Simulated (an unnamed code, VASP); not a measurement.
# Two plane-wave programs on Te

File INCAR:

```
  ALGO = Normal
  EDIFF = 1E-7
  ENCUT = 520
  ISIF = 2
  ISMEAR = -1
  LASPH = T
  LCHARG = T
  LELF = T
  LREAL = F
  LVHAR = T
  LWAVE = F
  NBANDS = 16
  NELM = 100
  PREC = Accurate
  SIGMA = 0.1
```

Contents of KPOINTS:

```
k-points
0
Gamma
  8 8 11
```

File POSCAR:

```
Te
1.0
    5.3924203238      0.0000000000      0.0000000000
   -2.6962101619      4.6699729883      0.0000000000
    0.0000000000      0.0000000000      3.2239098105
Te
3
Direct
    1.0000000000      0.0000000000      0.0000000000
    0.3333333333      0.6666666667      0.5000000000
    0.6666666667      0.3333333333      0.5000000000
```

Input for the unnamed code:

```yaml
crystal:
  lattice:
    - [5.3924203238, 0.0, 0.0]
    - [-2.6962101619, 4.6699729883, 0.0]
    - [0.0, 0.0, 3.2239098105]
  atoms:
    - { symbol: Te, position: [1.0, 0.0, 0.0] }
    - { symbol: Te, position: [0.3333333333, 0.6666666667, 0.5] }
    - { symbol: Te, position: [0.6666666667, 0.3333333333, 0.5] }
hamiltonian:
  xc: lda
  pseudopotentials:
    kind: paw
    paw:
      Te: "pseudopotentials/Te.paw"
basis:
  ecutwfc: 420
  fft_grid_basis: typed
kpoints:
  mp_grid: { grid: [8, 8, 11], shift: [0, 0, 0] }
magnetization:
  spin_polarized: false
scf:
  occupations: { method: fermi_dirac, width: 0.1 }
  lower_state_search: "off"
output:
  stress: true
```

Alike in both runs: task single point; functional LDA; k mesh 8 × 8 × 11; occupations fermi-dirac, width 0.1 eV; no spin polarisation.

```csv
,VASP,unnamed code
version,VASP 6.6.1,unnamed code
potentials or method,"VASP PAW LDA potentials, release 64 (Te)","plane waves (420 eV) with PAW, scalar-relativistic"
plane-wave cutoff (eV),520,420
valence electrons in the cell,18,48
```

```csv
,VASP,unnamed code,unnamed code less VASP
pressure (GPa),0.0,-0.1,-0.04
"traceless stress, the component that is largest in VASP (GPa)",-1.64,-1.62,+0.018
```

The unnamed code warns that its potentials were made for another functional, while VASP's fit it. LDA's correlation is that of Perdew and Zunger in VASP and of Perdew and Wang (1992) in the unnamed code. VASP's potentials hold 18 valence electrons a cell and the unnamed code's 48, so a difference there can come from the potentials and not from the codes.

Spin-orbit coupling is off throughout.
